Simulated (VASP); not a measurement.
# InBiO (I4/mmm) in VASP: a series of runs

InBiO is run at these levels: PBE; tasks: single point, relaxation of cell and atoms.

Everything below comes from runs of VASP 6.6.1. Logs are shortened: lines on timing, memory, paths and dates and some standing lists are left out, and cuts for length are marked.

### 1 The cell of the first run

It takes space group I4/mmm (No. 139, tetragonal). The conventional cell has a = 5.853 Å, b = 5.853 Å, c = 7.480 Å, α = 90.00°, β = 90.00°, γ = 90.00°. Within 3.9 Å of In (site symmetry 4mm) lie 4 O at 2.94 Å and 1 In at 3.11 Å and 8 Bi at 3.31 to 3.65 Å. Bi (site symmetry mmm) has 2 O at 1.87 Å within 2.5 Å. O (site symmetry -4m2) has 2 Bi at 1.87 Å within 2.5 Å.

The cell was built from a structure type or drawn by symmetry, and may not be a known phase.

### 2 Single point, PBE

INCAR

```
PREC = Accurate ; ENCUT = 520
EDIFF = 1E-6 ; ISMEAR = 0
SIGMA = 0.1 ; LREAL = F
LASPH = T ; NELM = 60
ALGO = Normal ; ISIF = 2
LWAVE = F ; LCHARG = T
GGA = PE ; LELF = T
LVHAR = T ; NBANDS = 43
```

KPOINTS

```
Automatic mesh
0
Gamma
  4 4 4
```

POSCAR

```
InBiO
1.0
   -2.9266131700      2.9266131700      3.7400731300
    2.9266131700     -2.9266131700      3.7400731300
    2.9266131700      2.9266131700     -3.7400731300
In Bi O
2 2 2
Direct
    0.7923555700      0.7923555700      0.0000000000
    0.2076444300      0.2076444300      0.0000000000
    0.5000000000      0.0000000000      0.5000000000
    0.0000000000      0.5000000000      0.5000000000
    0.7500000000      0.2500000000      0.5000000000
    0.2500000000      0.7500000000      0.5000000000
```

Potentials or basis: VASP PAW PBE potentials, release 64 (In_d, Bi_d, O).

Command:

```
$ cat potpaw_PBE.64/In_d/POTCAR potpaw_PBE.64/Bi_d/POTCAR potpaw_PBE.64/O/POTCAR > POTCAR
$ mpirun -np 1 vasp_std > vasp.out
```

OUTCAR:

```text
PREC = Accurate
   ENCUT = 520
   EDIFF = 1E-6
   ISMEAR = 0
   LREAL = F
   LASPH = T
   NELM = 60
   ISIF = 2
   GGA = PE

 ion  position               nearest neighbor table
   1  0.792  0.792  0.000-   5 2.94   6 2.94   5 2.94   6 2.94   2 3.11   3 3.31   4 3.31   4 3.31
                             3 3.31   3 3.65   3 3.65   4 3.65   4 3.65
   2  0.208  0.208  0.000-   5 2.94   6 2.94   5 2.94   6 2.94   1 3.11   3 3.31   4 3.31   4 3.31
                             3 3.31   4 3.65   3 3.65   3 3.65   4 3.65
   3  0.500  0.000  0.500-   5 1.87   6 1.87   1 3.31   2 3.31   2 3.31   1 3.31   1 3.65   1 3.65
                             2 3.65   2 3.65   4 3.74   4 3.74
   4  0.000  0.500  0.500-   5 1.87   6 1.87   1 3.31   2 3.31   2 3.31   1 3.31   1 3.65   1 3.65
                             2 3.65   2 3.65   3 3.74   3 3.74
   5  0.750  0.250  0.500-   3 1.87   4 1.87   1 2.94   2 2.94   1 2.94   2 2.94
   6  0.250  0.750  0.500-   3 1.87   4 1.87   1 2.94   2 2.94   1 2.94   2 2.94

  LATTYP: Found a body centered tetragonal cell.
 ALAT       =     5.8532263400
 C/A-ratio  =     1.2779526752

  Lattice vectors:

 A1 = (  -2.9266131700,   2.9266131700,   3.7400731300)
 A2 = (   2.9266131700,  -2.9266131700,   3.7400731300)
 A3 = (   2.9266131700,   2.9266131700,  -3.7400731300)

Analysis of symmetry for initial positions (statically):
=====================================================================
 Subroutine PRICEL returns:
 Original cell was already a primitive cell.

 Routine SETGRP: Setting up the symmetry group for a
 body centered tetragonal supercell.

 Subroutine GETGRP returns: Found 16 space group operations
 (whereof 16 operations were pure point group operations)
 out of a pool of 16 trial point group operations.

The static configuration has the point symmetry D_4h.

Analysis of symmetry for dynamics (positions and initial velocities):
=====================================================================
 Subroutine PRICEL returns:
 Original cell was already a primitive cell.

 Routine SETGRP: Setting up the symmetry group for a
 body centered tetragonal supercell.

 Subroutine GETGRP returns: Found 16 space group operations
 (whereof 16 operations were pure point group operations)
 out of a pool of 16 trial point group operations.

The dynamic configuration has the point symmetry D_4h.

 Subroutine INISYM returns: Found 16 space group operations
 (whereof 16 operations are pure point group operations),
 and found     1 'primitive' translations

----------------------------------------------------------------------------------------

                                     Primitive cell

  volume of cell :     128.1359

  direct lattice vectors                    reciprocal lattice vectors
    -2.926613170  2.926613170  3.740073130     0.000000000  0.170845948  0.133687226
     2.926613170 -2.926613170  3.740073130     0.170845948  0.000000000  0.133687226
     2.926613170  2.926613170 -3.740073130     0.170845948  0.170845948  0.000000000

  length of vectors
     5.578375777  5.578375777  5.578375777     0.216934580  0.216934580  0.241612656

  position of ions in fractional coordinates (direct lattice)
     0.792355570  0.792355570  0.000000000
     0.207644430  0.207644430  0.000000000
     0.500000000  0.000000000  0.500000000
     0.000000000  0.500000000  0.500000000
     0.750000000  0.250000000  0.500000000
     0.250000000  0.750000000  0.500000000

  ion indices of the primitive-cell ions
   primitive index   ion index
                 1           1
                 2           2
                 3           3
                 4           4
                 5           5
                 6           6

----------------------------------------------------------------------------------------

 KPOINTS: Automatic mesh

Automatic generation of k-mesh.
 Grid dimensions read from file:
 generate k-points for:    4    4    4

 Generating k-lattice:

  Cartesian coordinates                     Fractional coordinates (reciprocal lattice)
     0.000000000  0.042711487  0.033421806     0.250000000  0.000000000  0.000000000
     0.042711487  0.000000000  0.033421806     0.000000000  0.250000000  0.000000000
     0.042711487  0.042711487  0.000000000     0.000000000  0.000000000  0.250000000

  Length of vectors
     0.054233645  0.054233645  0.060403164

  Shift w.r.t. Gamma in fractional coordinates (k-lattice)
     0.000000000  0.000000000  0.000000000

 Subroutine IBZKPT returns following result:
 ===========================================

 Found     13 irreducible k-points:

 Following reciprocal coordinates:
            Coordinates               Weight
  0.000000  0.000000  0.000000      1.000000
  0.250000 -0.000000  0.000000      8.000000
  0.500000 -0.000000  0.000000      4.000000
  0.250000  0.250000  0.000000      8.000000
  0.500000  0.250000  0.000000     16.000000
 -0.250000  0.250000  0.000000      4.000000
  0.500000  0.500000  0.000000      2.000000
  0.250000  0.250000  0.250000      2.000000
 -0.250000  0.250000  0.250000      4.000000
  0.500000  0.500000  0.250000      4.000000
 -0.250000  0.500000  0.250000      8.000000
 -0.250000 -0.250000  0.250000      2.000000
  0.500000  0.500000  0.500000      1.000000
   k-points           NKPTS =     13   k-points in BZ     NKDIM =     13   number of bands    NBANDS=     43
   number of dos      NEDOS =    301   number of ions     NIONS =      6
   total plane-waves  NPLWV =  74088
   dimension x,y,z NGX =    42 NGY =   42 NGZ =   42
   dimension x,y,z NGXF=    84 NGYF=   84 NGZF=   84
   ions per type =               2   2   2
   NGX,Y,Z   is equivalent  to a cutoff of  12.52, 12.52, 12.52 a.u.
   NGXF,Y,Z  is equivalent  to a cutoff of  25.03, 25.03, 25.03 a.u.
 SYSTEM =  unknown system
   PREC   = accura    normal or accurate (medium, high low for compatibility)
   ISTART =      0    job   : 0-new  1-cont  2-samecut
   ICHARG =      2    charge: 1-file 2-atom 10-const
   ISPIN  =      1    spin polarized calculation?
   LNONCOLLINEAR =      F non collinear calculations
   LSORBIT =      F    spin-orbit coupling
   LASPH  =      T    aspherical Exc in radial PAW
   ENCUT  =  520.0 eV  38.22 Ry    6.18 a.u.  10.37 10.37 10.37*2*pi/ulx,y,z
   NELM   =     60;   NELMIN=  2; NELMDL= -5     # of ELM steps
   EDIFF  = 0.1E-05   stopping-criterion for ELM
   LREAL  =      F    real-space projection
   EDIFFG = 0.1E-04   stopping-criterion for IOM
   NSW    =      0    number of steps for IOM
   IBRION =     -1    ionic relax: 0-MD 1-quasi-New 2-CG
   NFREE  =      0    steps in history (QN), initial steepest desc. (CG)
   ISIF   =      2    stress and relaxation
   ISYM   =      2    0-nonsym 1-usesym 2-fastsym
   POTIM  = 0.5000    time-step for ionic-motion
   TEBEG  =    0.0;   TEEND  =   0.0 temperature during run
   PSTRESS=    0.0 pullay stress
   NELECT =      68.0000    total number of electrons
   NUPDOWN=      -1.0000    fix difference up-down
   EMIN   =  10.00;   EMAX   =-10.00  energy-range for DOS
   EFERMI =   0.00;   METHOD = LEGACY
   ISMEAR =     0;   SIGMA  =   0.10  broadening in eV -4-tet -1-fermi 0-gaus
   EFERMI_NEDOS =   21; number of points for ismear=-14 and -15
   IALGO  =     38    algorithm
   IMIX   =      4    mixing-type and parameters
     AMIX     =   0.40;   BMIX     =  1.00
     AMIX_MAG =   1.60;   BMIX_MAG =  1.00
  volume/ion in A,a.u.               =      21.36       144.12
  Fermi-wavevector in a.u.,A,eV,Ry     =   1.325422  2.504685 23.901952  1.756744
  Thomas-Fermi vector in A             =   2.454884
   LORBIT       =      0    0 simple, 1 ext, 2 COOP (PROOUT), +10 PAW based schemes
   GGA     = PE    functional components
   LHFCALC =     F    Hartree Fock is set to
   AEXX    =    0.0000 exact exchange contribution
   IVDW    =     0    specifies the selected vdW correction
   LEPSILON=     F    determine dielectric tensor
   LRPA    =     F    only Hartree local field effects (RPA)
 non-spin polarized calculation
 Gauss-broadening in eV      SIGMA  =   0.10
  energy-cutoff  :      520.00
  volume of cell :      128.14
 maximum number of plane-waves:      3496
 NGX is ok and might be reduce to    42
   NGX = 21   NGY = 21   NGZ = 21

 number of electron      68.0000003 magnetization

 Free energy of the ion-electron system (eV)
  ---------------------------------------------------
  ext. energy  EPLUGINS =         0.00000000
  ---------------------------------------------------
  free energy    TOTEN  =       -17.94448182 eV

  energy without entropy =      -17.92272776  energy(sigma->0) =      -17.93360479

 E-fermi :   7.6359     XC(G=0): -10.2764

 val. band max:        7.6315443968   @ k =   0.5000   0.2500   0.0000
 cond. band min:       7.7308092953   @ k =  -0.2500   0.5000   0.2500
 fundamental gap:      0.0992648985
 Fermi energy:         7.6358578437

 k-point     1 :       0.0000    0.0000    0.0000
  band No.  band energies     occupation
      1     -17.7031      2.00000
      2     -16.3118      2.00000
      3     -15.6741      2.00000
      4     -15.6741      2.00000
      5     -15.6111      2.00000
      6     -15.6106      2.00000
[... 35 lines left out ...]
     42      13.5131      0.00000
     43      14.2644      0.00000

 k-point     2 :       0.2500   -0.0000    0.0000
  band No.  band energies     occupation
      1     -17.5537      2.00000
      2     -16.6037      2.00000
      3     -15.6626      2.00000
      4     -15.6623      2.00000
      5     -15.6089      2.00000
      6     -15.6049      2.00000
[... 35 lines left out ...]
     42      12.3578      0.00000
     43      13.8517      0.00000

 k-point     3 :       0.5000   -0.0000    0.0000
  band No.  band energies     occupation
      1     -17.1403      2.00000
      2     -17.1403      2.00000
      3     -15.6436      2.00000
      4     -15.6435      2.00000
      5     -15.6117      2.00000
      6     -15.6108      2.00000
[... 35 lines left out ...]
     42      12.8368      0.00000
     43      14.8900      0.00000

 k-point     4 :       0.2500    0.2500    0.0000
  band No.  band energies     occupation
      1     -17.1421      2.00000
      2     -17.1385      2.00000
      3     -15.6458      2.00000
      4     -15.6415      2.00000
      5     -15.6134      2.00000
      6     -15.6089      2.00000
[... 357 lines left out ...]
     42      13.0560      0.00000
     43      13.8327      0.00000

 k-point    12 :      -0.2500   -0.2500    0.2500
  band No.  band energies     occupation
      1     -17.1445      2.00000
      2     -17.1372      2.00000
      3     -15.6438      2.00000
      4     -15.6438      2.00000
      5     -15.6125      2.00000
      6     -15.6103      2.00000
[... 35 lines left out ...]
     42      13.3239      0.00000
     43      13.3239      0.00000

 k-point    13 :       0.5000    0.5000    0.5000
  band No.  band energies     occupation
      1     -17.6957      2.00000
      2     -16.3197      2.00000
      3     -15.6659      2.00000
      4     -15.6659      2.00000
      5     -15.6139      2.00000
      6     -15.6077      2.00000
[... 35 lines left out ...]
     42      13.6319      0.00000
     43      13.9334      0.00000

------------------------ aborting loop because EDIFF is reached ----------------------------------------

  FORCE on cell =-STRESS in cart. coord.  units (eV):
  Direction    XX          YY          ZZ          XY          YZ          ZX
  --------------------------------------------------------------------------------------
  -------------------------------------------------------------------------------------
  Total        3.8368283      3.8368283     72.4011926      0.0000000      0.0000000      0.0000000
  in kB       47.9746939     47.9746939    905.2855156      0.0000000      0.0000000      0.0000000
  external PRESSURE =     333.7449678 kB  Pullay stress =       0.0000000 kB

 VOLUME and BASIS-vectors are now :
 -----------------------------------------------------------------------------
  energy-cutoff  :      520.00
  volume of cell :      128.14
      direct lattice vectors                 reciprocal lattice vectors
    -2.926613170  2.926613170  3.740073130     0.000000000  0.170845948  0.133687226
     2.926613170 -2.926613170  3.740073130     0.170845948  0.000000000  0.133687226
     2.926613170  2.926613170 -3.740073130     0.170845948  0.170845948  0.000000000

 POSITION                                       TOTAL-FORCE (eV/Angst)
 -----------------------------------------------------------------------------------
      0.00000      0.00000      5.92694        -0.000000     -0.000000     -0.469362
      0.00000      0.00000      1.55321        -0.000000     -0.000000      0.469362
      0.00000      2.92661      0.00000         0.000000      0.000000     -0.000000
      2.92661      0.00000      0.00000         0.000000      0.000000     -0.000000
     -0.00000      2.92661      1.87004         0.000000      0.000000     -0.000000
      2.92661     -0.00000      1.87004         0.000000      0.000000     -0.000000
 -----------------------------------------------------------------------------------
    total drift:                                0.000000      0.000000     -0.000000

  FREE ENERGIE OF THE ION-ELECTRON SYSTEM (eV)
  ---------------------------------------------------
  free  energy   TOTEN  =       -17.9444818202 eV

  energy  without entropy=      -17.9227277649  energy(sigma->0) =      -17.93360479
```

It took 68 s on 1 thread of Intel Xeon Platinum 8488C (Sapphire Rapids), shared host; peak memory 0.28 GiB.

What came out:

```yaml
Free_energy: -17.9445 eV
Pressure: 33.4 GPa
Largest_force: 0.469 eV/Å
Band_gap_on_the_k_mesh: zero (bands 34 and 35 overlap by 0.67 eV)
```

Forces on the atoms (eV/Å):
```
In   0.000  0.000 -0.469
In   0.000  0.000  0.469
Bi   0.000  0.000  0.000
Bi   0.000  0.000  0.000
O    0.000  0.000  0.000
O    0.000  0.000  0.000
```

Levels at points of the mesh, in eV from the Fermi level:
```csv
k point,band 32,band 33,band 34,band 35,band 36,band 37
"(0.00, 0.00, 0.00)",-2.31,-2.31,-0.59,1.15,1.40,1.40
"(0.50, 0.00, 0.00)",-2.13,-0.82,-0.31,-0.16,-0.10,1.85
"(0.50, 0.50, 0.00)",-1.54,0.23,0.24,0.77,0.83,1.91
"(0.50, 0.50, 0.50)",-1.52,-0.91,-0.91,0.38,0.38,2.81
```

Caveat: the cell stands under pressure; spin-orbit coupling is left out, which moves the levels of the heavy elements.

[end of part 1 of 2]
